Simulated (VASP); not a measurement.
## CsBr: single point with r2SCAN

The system is CsBr.

```
Cs Br
1.0
     0.00000    4.17202    4.17202
     4.17202    0.00000    4.17202
     4.17202    4.17202    0.00000
Cs Br
1 1
Direct
  0.00000 0.00000 0.00000
  0.25000 0.25000 0.25000
```

```
Program             : VASP 6.6.1
Task                : single point
Functional          : r2SCAN
Potentials or basis : VASP PAW PBE potentials, release 64 (Cs_sv, Br)
Cutoff              : 550 eV
k mesh              : 4 × 4 × 4
Occupations         : gaussian, width 0.01 eV
Spin                : no spin polarisation
```

The pressure is -0.4 GPa and the band gap on the k mesh is 4.50 eV (least direct gap 4.65 eV).

Levels at points of the mesh, in eV from the valence-band top:
| k point | band 4 | band 5 | band 6 | band 7 | band 8 | band 9 | band 10 | band 11 | band 12 | band 13 |
| --- | --- | --- | --- | --- | --- | --- | --- | --- | --- | --- |
| (0.00, 0.00, 0.00) | -6.69 | -6.69 | -0.14 | -0.14 | -0.14 | 4.50 | 7.70 | 7.70 | 8.45 | 8.45 |
| (0.50, 0.00, 0.00) | -6.71 | -6.69 | -0.18 | -0.08 | -0.08 | 6.24 | 6.63 | 7.48 | 7.48 | 8.58 |
| (0.50, 0.50, 0.00) | -6.73 | -6.65 | -0.29 | 0.00 | 0.00 | 6.04 | 6.45 | 8.50 | 8.57 | 8.57 |

Run time: 2.1 min on 1 thread of Intel(R) Xeon(R) Platinum 8375C CPU @ 2.90GHz (Ice Lake) (shared host), peak memory 0.36 GiB.

Caveat: the structure was generated, so it needn't be the stable form of CsBr; the PAW data sets were made with another functional, which shifts forces and pressure a little; spin-orbit coupling is left out, which moves the levels of the heavy elements. A k mesh can miss the band edges.
